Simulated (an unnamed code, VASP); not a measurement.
**One calculation of FeCo4, two programs**

File INCAR:

```
SYSTEM = FeCo4
ALGO     = Normal         ! electronic algorithm
EDIFF    = 1E-7           ! SCF threshold, eV
EDIFFG   = -0.04          ! ionic threshold
ENCUT    = 600            ! plane-wave cutoff, eV
GGA      = PE             ! functional
GGA_COMPAT= .FALSE.      
IBRION   = 2              ! ionic algorithm
ISIF     = 3              ! what is computed and relaxed
ISMEAR   = 0              ! smearing method
ISPIN    = 2              ! spin polarisation
LASPH    = .TRUE.         ! aspherical terms in the spheres
LCHARG   = .FALSE.        ! write CHGCAR
LMAXMIX  = 4              ! l up to which the mixer works
LORBIT   = 11             ! projections on sites
LREAL    = .FALSE.        ! projectors in reciprocal space
LWAVE    = .FALSE.        ! write WAVECAR
MAGMOM   = 4 3 3 3 3      ! initial moments
NELM     = 200            ! most SCF steps
NELMIN   = 4            
NSW      = 90             ! ionic steps
PREC     = Accurate       ! precision mode
SIGMA    = 0.1            ! smearing width, eV
```

Contents of KPOINTS:

```
k-points
0
G
  6 6 6
  0 0 0
```

POSCAR

```
FeCo4
1.0
   -2.7598642300      2.7598642300      1.7454914000
    2.7598642300     -2.7598642300      1.7454914000
    2.7598642300      2.7598642300     -1.7454914000
Fe Co
1 4
Direct
    0.0000000000      0.0000000000      0.0000000000
    0.8000000000      0.4000000000      0.2000000000
    0.2000000000      0.6000000000      0.8000000000
    0.6000000000      0.8000000000      0.4000000000
    0.4000000000      0.2000000000      0.6000000000
```

Input for the unnamed code:

```yaml
crystal:
  lattice:
    - [-2.75986423, 2.75986423, 1.7454914]
    - [2.75986423, -2.75986423, 1.7454914]
    - [2.75986423, 2.75986423, -1.7454914]
  atoms:
    - { symbol: Fe, position: [0.0, 0.0, 0.0], spin: 4.0 }
    - { symbol: Co, position: [0.8, 0.4, 0.2], spin: 3.0 }
    - { symbol: Co, position: [0.2, 0.6, 0.8], spin: 3.0 }
    - { symbol: Co, position: [0.6, 0.8, 0.4], spin: 3.0 }
    - { symbol: Co, position: [0.4, 0.2, 0.6], spin: 3.0 }
basis:
  ecutwfc: 420
kpoints:
  mp_grid: { grid: [6, 6, 6] }
hamiltonian:
  xc: pbe
scf:
  occupations: { method: gaussian, width: 0.1 }
  lower_state_search: "off"
output:
  forces: true
  stress: true
  eigenvalues: true
  populations: true
magnetization:
  spin_polarized: true
relax:
  adjacent_minimum: "off"
  f_tol: 0.04
  max_steps: 70
  cell: { stress_tol: 0.4 }
```

Alike in both runs: task relaxation of cell and atoms; functional PBE; k mesh 6 × 6 × 6; occupations gaussian, width 0.1 eV; collinear spin.

|  | VASP | unnamed code |
| --- | --- | --- |
| version | VASP 6.6.1 | unnamed code |
| potentials or method | VASP PAW PBE potentials, release 64 (Fe, Co) | scalar-relativistic, plane waves, PAW |
| plane-wave cutoff (eV) | 600 | 420 |
| valence electrons in the cell | 44 | 84 |

|  | VASP | unnamed code | unnamed code less VASP |
| --- | --- | --- | --- |
| gap on the k mesh at the Fermi level, each at its own relaxed structure (eV) | none | none | - |
| net moment per atom (μB) | 1.82 | 1.83 | +0.010 |
| size of the moment on the site where the two differ most (μB) | 1.65 | 1.71 | +0.067 |
| relaxed volume (Å³/atom) | 11.05 | 11.09 | +0.039 |
| relaxed length of the cell vector where the two differ most in proportion (Å) | 4.328 | 4.332 | +0.0037 |

Site moments also hang on the region over which each program counts them. A gap of «none» marks a metal or a gap that the smearing closes. VASP's potentials hold 44 valence electrons a cell and the unnamed code's 84, so a difference there can come from the potentials and not from the codes.

How long it took:

- unnamed code: 136 s of wall time on 4 threads of an Intel Xeon at 2.5 GHz (Skylake/Cascade Lake), started by `dft run input.yaml --threads 4 --pin off --max-ram 8192MiB --backend cpu --events-out ev --progress --plain --runs-dir out`.

Each run was timed once on a host shared with other jobs, which can slow it. The unnamed code's time covers its whole relaxation, of 5 steps. The unnamed code was a development build. These times show the scale of the cost.
